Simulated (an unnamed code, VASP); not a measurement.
**BeAs3: VASP beside the unnamed code**

```
Be As
1.0
     8.26905    0.00000    0.00000
    -4.13452    7.16121    0.00000
     0.00000    0.00000    3.57574
Be As
2 6
Cartesian
  0.0000 4.7741 0.8939
  4.1345 2.3871 2.6818
  4.1345 3.8433 0.8939
  -1.2611 5.5022 2.6818
  2.8734 1.6590 0.8939
  0.0000 3.3179 2.6818
  5.3956 1.6590 0.8939
  1.2611 5.5022 2.6818
```

Alike in both runs: functional PBE; k mesh 3 × 3 × 4; occupations gaussian, width 0.1 eV; no spin polarisation.

The unnamed code relaxed the structure, and its values are those at the end. VASP's run is a single point on that final structure, the one shown.

|  | VASP | unnamed code |
| --- | --- | --- |
| version | VASP 6.6.1 | unnamed code |
| potentials or method | VASP PAW PBE potentials, release 64 (Be, As_d) | scalar-relativistic, plane waves, PAW |
| plane-wave cutoff (eV) | 510 | 420 |
| valence electrons in the cell | 94 | 94 |

```tsv
	VASP	unnamed code	unnamed code less VASP
gap on the k mesh at the Fermi level (eV)	none	none	-
pressure (GPa)	0.3	0.2	-0.07
rms of the force components (eV/Å)	0.007	0.003	-0.0041
```

A gap of «none» marks a metal or a gap that the smearing closes.

The k mesh is coarse, so the values compare programs but aren't converged.

Run times:

|  | VASP | unnamed code |
| --- | --- | --- |
| wall time | not given | 145 s |
| run on | 1 core | 1 thread |
| processor | Intel Xeon Platinum 8488C (Sapphire Rapids) | Arm Neoverse V2 |
| launch command | `mpirun -np 1 vasp_std > vasp.out` | `dft run input.yaml --threads 1 --pin off --max-ram 2560MiB --backend cpu --events-out ev --progress --plain --runs-dir out` |

Each time is that of a single run on a shared host, so it is rough. The unnamed code's time covers its whole relaxation, of 25 steps. The unnamed code was a development build. These times show the scale of the cost.
